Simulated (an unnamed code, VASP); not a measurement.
**Two plane-wave programs on Hg**

```xyz
3
Lattice="5.0708 0.0000 0.0000 -2.5354 4.3914 0.0000 0.0000 0.0000 3.1084" Properties=species:S:1:pos:R:3 pbc="T T T"
Hg    0.0000    0.0000    0.0000
Hg    0.0000    2.9276    1.5542
Hg    2.5354    1.4638    1.5542
```

Alike in both runs: task relaxation of cell and atoms; functional r2SCAN; k mesh 7 × 7 × 10; occupations fermi-dirac, width 0.1 eV; no spin polarisation.

|  | VASP | unnamed code |
| --- | --- | --- |
| version | VASP 6.6.1 | unnamed code |
| potentials or method | VASP PAW PBE potentials, release 64 (Hg) | plane waves (500 eV) with PAW, scalar-relativistic |
| plane-wave cutoff (eV) | 600 | 500 |
| valence electrons in the cell | 36 | 60 |

|  | VASP | unnamed code | unnamed code less VASP |
| --- | --- | --- | --- |
| relaxed volume (Å³/atom) | 27.29 | 27.00 | -0.288 |
| relaxed length of the cell vector where the two differ most in proportion (Å) | 3.194 | 3.174 | -0.0200 |

VASP's potentials were made for PBE, not for r2SCAN. VASP's potentials hold 36 valence electrons a cell and the unnamed code's 60, so a difference there can come from the potentials and not from the codes.

Neither program's run includes spin-orbit coupling. Noted on VASP's run: the volume moved by over 15 %.

Cost of the runs:

- unnamed code: 137 s of wall time on 1 thread of an Intel Xeon Platinum 8259CL (Skylake/Cascade Lake), started by `dft run input.yaml --threads 1 --pin off --max-ram 3584MiB --backend cpu --events-out ev --progress --plain --runs-dir out`.

Each time is that of a single run on a shared host, so it is rough. The unnamed code's time covers its whole relaxation, of 9 steps. The unnamed code was a development build.
